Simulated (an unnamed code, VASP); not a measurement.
# One calculation of BN, two programs

```xyz
2
Lattice="0.0000 1.9352 1.9352 1.9352 0.0000 1.9352 1.7886 1.7886 0.1466" Properties=species:S:1:pos:R:3 pbc="T T T"
B     0.0000    0.0000    0.0000
N     2.7929    2.7929    3.0127
```

Alike in both runs: task single point; functional LDA; k mesh 12 × 12 × 12; occupations gaussian, width 0.05 eV; no spin polarisation.

```csv
,VASP,unnamed code
version,VASP 6.6.1,unnamed code
potentials or method,"VASP PAW LDA potentials, release 64 (B, N)","scalar-relativistic, plane waves, PAW"
plane-wave cutoff (eV),600,520
valence electrons in the cell,8,8
```

VASP gave:

```
gap on the k mesh at the Fermi level (eV) : 3.95
least direct gap on the mesh (eV)         : 7.20
rms of the force components (eV/Å)        : 0.234
```

Task: What did the unnamed code give for the same quantities?

Result: gap on the k mesh at the Fermi level (eV): 3.96; least direct gap on the mesh (eV): 7.19; rms of the force components (eV/Å): 0.216.

The unnamed code warns that its potentials were made for another functional, while VASP's fit it. LDA's correlation is that of Perdew and Zunger in VASP and of Perdew and Wang (1992) in the unnamed code. Atom by atom the forces differ by 0.018 eV/Å (rms over components).

Run times:

- unnamed code: 5.1 s of wall time on 1 thread of an Arm Neoverse N1, started by `dft run input.yaml --threads 1 --pin off --max-ram 2048MiB --backend cpu --events-out ev --progress --plain --runs-dir out`.

Each time is that of a single run on a shared host, so it is rough. A time includes anything else that the run computed. The unnamed code was a development build. These times show the scale of the cost.
